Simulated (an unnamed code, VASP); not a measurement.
# H in VASP and in the unnamed code

File INCAR:

```
SYSTEM = H
ALGO = Normal
EDIFF = 1E-6
ENCUT = 500
GGA = PE
GGA_COMPAT = .False.
ISIF = 2
ISMEAR = -1
LASPH = .True.
LCHARG = .False.
LORBIT = 11
LORBMOM = .True.
LREAL = .False.
LSORBIT = .True.
LWAVE = .False.
MAGMOM = 0 0 0 0 0 0
NBANDS = 14
NELM = 200
PREC = Accurate
SIGMA = 0.01
```

KPOINTS

```
k-points
0
Gamma
  1 1 1
  0 0 0
```

File POSCAR:

```
H
1.0
    9.0000000000      0.0000000000      0.0000000000
    0.0000000000      9.2000000000      0.0000000000
    0.0000000000      0.0000000000      9.8000000000
H
2
Direct
    0.5000000000      0.5000000000      0.4617225275
    0.5000000000      0.5000000000      0.5382774725
```

Input for the unnamed code:

```yaml
crystal:
  lattice:
    - [9.0, 0.0, 0.0]
    - [0.0, 9.2, 0.0]
    - [0.0, 0.0, 9.8]
  atoms:
    - { symbol: H, position: [0.5, 0.5, 0.4617225275] }
    - { symbol: H, position: [0.5, 0.5, 0.5382774725] }
kpoints:
  mp_grid: { grid: [1, 1, 1] }
scf:
  occupations: { method: fermi_dirac, width: 0.01 }
hamiltonian:
  xc: pbe
  pseudopotentials: { kind: all_electron, lapw: { basis_error: 0.0005 } }
output:
  forces: true
  stress: true
  eigenvalues: true
magnetization:
  noncollinear: true
  spin_orbit: true
```

Alike in both runs: task single point; functional PBE; k mesh 1 × 1 × 1; occupations fermi-dirac, width 0.01 eV; non-collinear spin, spin-orbit coupling.

|  | VASP | unnamed code |
| --- | --- | --- |
| version | VASP 6.6.1 | unnamed code |
| potentials or method | VASP PAW PBE potentials, release 64 (H), cutoff 500 eV | all-electron LAPW |

The unnamed code gave:

```
rms of the force components (eV/Å) : 0.004
```

Problem. What did VASP give for the same quantities?

Solution. rms of the force components (eV/Å): 0.005.

Atom by atom the forces differ by 0.001 eV/Å (rms over components). The unnamed code ran all-electron here, and VASP with PAW potentials.

Cost of the runs:

|  | VASP | unnamed code |
| --- | --- | --- |
| wall time | not given | 20 s |
| run on | 1 core | 4 threads |
| processor | Intel Xeon 8259CL | Arm Neoverse V1 |
| launch command | `mpirun -np 1 vasp_ncl > vasp.out` | `dft run input.yaml --threads 4 --pin off --max-ram 10240MiB --backend cpu --events-out ev --progress --plain --runs-dir out` |

Each time is that of a single run on a shared host, so it is rough. A run may also have computed things that aren't shown. The unnamed code was a development build.
